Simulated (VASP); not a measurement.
Here is a VASP 6.6.1 calculation.

Contents of INCAR:

```
PREC = Accurate
ENCUT = 520
EDIFF = 1E-6
ISMEAR = -1
SIGMA = 0.05
LREAL = Auto
LASPH = True
NELM = 200
ALGO = Normal
ISIF = 2
LWAVE = False
LCHARG = True
ISPIN = 2
MAGMOM = 0 0 0 0 0 0.25 0.25 0 0 0.25 0 0 0 0 0 0 0 0.25 0 0 0 0 0 0 0 0 0 0 0 0 0 0 0 0 0 0 0 0 0 0 0 0 0 0 0 0 0 0 0 0 0 0 0 0 0 0 0 0 0 0 0 0 0 0 0 0 0 0 0 0 0 0 0 0 0 0 0 0 0 0 0 0 0 0 0 0 0 0 0 0 0 0 0 0 0
LORBIT = 11
GGA = PS
LELF = True
LVHAR = True
NBANDS = 247
NELECT = 383.0
ISYM = -1
GGA_COMPAT = False
KPAR = 1
```

The input KPOINTS:

```
explicit points
1
Reciprocal
  0.25000000   0.25000000   0.25000000 1
```

The input POSCAR:

```
Si48C47
1.0
    9.2342040000      0.0000000000      0.0000000000
    0.0000000000     10.6627400000      0.0000000000
    0.0000000000      0.0000000000     10.0759470000
Si C
48 47
Direct
    0.0004190000      0.0011440000      0.4992570000
    0.3360440000      0.0036010000      0.4987250000
    0.1718410000      0.2528780000      0.4981430000
    0.0004580000      0.4986810000      0.4979060000
    0.6673710000      0.0004520000      0.4989220000
    0.5111480000      0.2706420000      0.4982090000
    0.3587830000      0.4969120000      0.4975180000
    0.1668960000      0.7496010000      0.4986690000
    0.8323570000      0.2522830000      0.4981050000
    0.6332150000      0.4825530000      0.4982030000
    0.5001270000      0.7475250000      0.4978260000
    0.8307320000      0.7459280000      0.4984040000
    0.0005020000      0.1681300000      0.2509850000
    0.3359470000      0.1682520000      0.2513850000
    0.1684830000      0.4180640000      0.2515050000
    0.9996930000      0.6659930000      0.2500270000
    0.6659010000      0.1673140000      0.2510980000
    0.4992370000      0.4168340000      0.2627750000
    0.3327930000      0.6655700000      0.2505980000
    0.1669160000      0.9170700000      0.2507610000
    0.8311530000      0.4177690000      0.2524040000
    0.6660050000      0.6645980000      0.2516350000
    0.5003060000      0.9162400000      0.2505590000
    0.8332750000      0.9161000000      0.2507720000
    0.1673580000      0.0841020000      0.7490500000
    0.0002800000      0.3336940000      0.7487320000
    0.5000150000      0.0838400000      0.7494070000
    0.3351610000      0.3341650000      0.7490770000
    0.1665960000      0.5823630000      0.7485400000
    0.9993270000      0.8330010000      0.7486950000
    0.8328700000      0.0839980000      0.7491590000
    0.6653250000      0.3340180000      0.7496650000
    0.4997450000      0.5816230000      0.7493360000
    0.3332850000      0.8329230000      0.7487380000
    0.8316410000      0.5817890000      0.7481060000
    0.6661780000      0.8325790000      0.7489190000
    0.9999590000      0.0002830000      0.9999390000
    0.3338940000      0.9996640000      0.0002550000
    0.1675720000      0.2507730000      0.0003130000
    0.9997140000      0.5005370000      0.0002170000
    0.6663530000      0.9994640000      0.0001200000
    0.5004160000      0.2499640000      0.0005880000
    0.3332680000      0.5003360000      0.0002660000
    0.1660350000      0.7495510000      0.9997800000
    0.8330810000      0.2506450000      0.0005800000
    0.6663370000      0.4998570000      0.0005300000
    0.4997490000      0.7491110000      0.0001800000
    0.8333140000      0.7490640000      0.9996900000
    0.0000110000      0.0006350000      0.1875430000
    0.3334600000      0.0001100000      0.1876400000
    0.1675170000      0.2503930000      0.1871770000
    0.9995630000      0.4995310000      0.1873120000
    0.6671620000      0.9996130000      0.1871820000
    0.5007450000      0.2492160000      0.1851930000
    0.3324010000      0.5008840000      0.1846040000
    0.1660800000      0.7507270000      0.1869610000
    0.8335600000      0.2502310000      0.1872820000
    0.6671120000      0.5003150000      0.1852410000
    0.4997340000      0.7498780000      0.1869200000
    0.8332160000      0.7499570000      0.1869980000
    0.9999830000      0.0003160000      0.6873520000
    0.3333250000      0.9999200000      0.6867960000
    0.1674930000      0.2504380000      0.6868550000
    0.9996240000      0.4999310000      0.6861370000
    0.6668620000      0.9994430000      0.6870220000
    0.5002570000      0.2482090000      0.6909060000
    0.3317810000      0.5006800000      0.6903620000
    0.1659350000      0.7501000000      0.6867660000
    0.8330920000      0.2502330000      0.6870070000
    0.6662410000      0.4997440000      0.6903100000
    0.4995200000      0.7494380000      0.6866200000
    0.8327490000      0.7494250000      0.6865810000
    0.0019530000      0.1681110000      0.4388100000
    0.3385180000      0.1697310000      0.4380090000
    0.1712950000      0.4188580000      0.4379440000
    0.0000480000      0.6663050000      0.4376210000
    0.6694720000      0.1639450000      0.4375340000
    0.3310820000      0.6691150000      0.4370150000
    0.1672670000      0.9183910000      0.4385470000
    0.8308440000      0.4180210000      0.4383630000
    0.6650830000      0.6638670000      0.4373720000
    0.5006770000      0.9165990000      0.4383300000
    0.8345410000      0.9148500000      0.4386500000
    0.1669560000      0.0834350000      0.9377310000
    0.0003140000      0.3333960000      0.9375300000
    0.5001310000      0.0815460000      0.9377700000
    0.3335840000      0.3332920000      0.9380380000
    0.1652250000      0.5840240000      0.9371650000
    0.9995700000      0.8338180000      0.9372510000
    0.8332500000      0.0833820000      0.9377930000
    0.6673070000      0.3329000000      0.9384600000
    0.4998740000      0.5837070000      0.9381330000
    0.3329570000      0.8330470000      0.9374000000
    0.8340010000      0.5835360000      0.9367380000
    0.6667080000      0.8328180000      0.9374490000
```

Potentials or basis: VASP PAW PBE potentials, release 64 (Si, C).

Launch:

```bash
$ cat potpaw_PBE.64/Si/POTCAR potpaw_PBE.64/C/POTCAR > POTCAR
$ mpirun -np 4 vasp_std > vasp.out
```

Q: Estimate the largest force.

A: 0.043 eV/Å.

Q: Predict the net moment.

A: 0.95 μB per cell.

Q: What does it give for the site moments?

A: Si +0.00, +0.01, -0.00, +0.05, +0.04, +0.10 (each value once); C +0.00, -0.00, +0.02, +0.01, +0.03 (each value once) μB.

Forces in eV/Å, atoms in the order of the input:
```
Si   0.001 -0.002  0.006
Si   0.003 -0.007  0.007
Si  -0.015 -0.016  0.004
Si  -0.002  0.015  0.003
Si   0.002  0.004 -0.003
Si   0.002 -0.015  0.015
Si  -0.035  0.011  0.022
Si  -0.001 -0.002  0.008
Si  -0.001 -0.021  0.004
Si   0.020 -0.001 -0.019
Si  -0.020  0.011  0.000
Si   0.013  0.004  0.013
Si   0.001 -0.004 -0.005
Si  -0.001  0.004 -0.014
Si   0.001 -0.008 -0.025
Si   0.001  0.005 -0.011
Si   0.005 -0.007  0.012
Si   0.029 -0.004 -0.009
Si  -0.005  0.002  0.001
Si  -0.006  0.003 -0.005
Si   0.007 -0.010 -0.017
Si   0.000  0.009 -0.009
Si  -0.002 -0.004 -0.001
Si   0.002  0.008 -0.011
Si  -0.009  0.001  0.001
Si  -0.002  0.000  0.004
Si   0.005 -0.007 -0.001
Si  -0.002  0.003  0.012
Si  -0.010  0.003  0.004
Si  -0.002  0.004  0.003
Si   0.003 -0.003  0.004
Si   0.005 -0.014  0.009
Si  -0.001  0.005  0.004
Si   0.002  0.009  0.006
Si  -0.001  0.004 -0.008
Si  -0.014  0.007  0.000
Si   0.006  0.001  0.002
Si  -0.003  0.009  0.006
Si   0.002  0.004  0.000
Si  -0.004  0.002  0.007
Si   0.003 -0.001  0.005
Si   0.003  0.004  0.001
Si  -0.002 -0.005  0.005
Si   0.004  0.006 -0.001
Si   0.003 -0.010  0.002
Si  -0.001  0.000 -0.005
Si   0.005 -0.001  0.002
Si  -0.001  0.002  0.007
C    0.001  0.006  0.002
C    0.004  0.004  0.001
C   -0.003  0.001  0.012
C    0.007 -0.011  0.010
C    0.003 -0.001 -0.001
C   -0.009  0.004  0.014
C   -0.003  0.007  0.028
C   -0.004  0.001  0.012
C    0.003  0.006  0.004
C    0.007  0.005  0.002
C    0.009  0.001 -0.001
C    0.003 -0.005  0.007
C    0.000  0.005 -0.005
C    0.007 -0.005  0.002
C    0.001  0.003 -0.004
C    0.006  0.002  0.004
C   -0.005 -0.003  0.005
C    0.006  0.004 -0.013
C    0.002  0.008 -0.018
C   -0.003 -0.003 -0.001
C    0.002  0.003 -0.004
C   -0.012  0.002 -0.015
C    0.007 -0.010 -0.001
C    0.009 -0.006 -0.004
C    0.000  0.011 -0.006
C    0.011  0.016 -0.001
C    0.018  0.003 -0.004
C   -0.004  0.003  0.002
C    0.001  0.008 -0.008
C    0.014 -0.010  0.008
C    0.009  0.004 -0.008
C   -0.018  0.000 -0.006
C   -0.030 -0.028 -0.005
C    0.005  0.001 -0.004
C   -0.003 -0.003 -0.002
C    0.005 -0.004  0.000
C   -0.001 -0.006 -0.004
C    0.000  0.008 -0.009
C   -0.007 -0.002 -0.003
C    0.006  0.001  0.002
C   -0.005 -0.007  0.001
C   -0.011  0.009 -0.006
C   -0.002  0.005 -0.003
C   -0.003 -0.010 -0.005
C   -0.012 -0.005  0.000
C    0.004 -0.005 -0.008
C    0.000 -0.001  0.002
```

Caveat: the cell carries a net charge on a neutralising background, which shifts energy and pressure; the PAW data sets were made with another functional, which shifts forces and pressure a little.

Run time: the PBEsol single point behind this (95 atoms in its input) took 3.1 min of wall time on 4 MPI ranks of Intel Xeon 6975P-C (Granite Rapids). The host was shared with other jobs, which can slow a run.
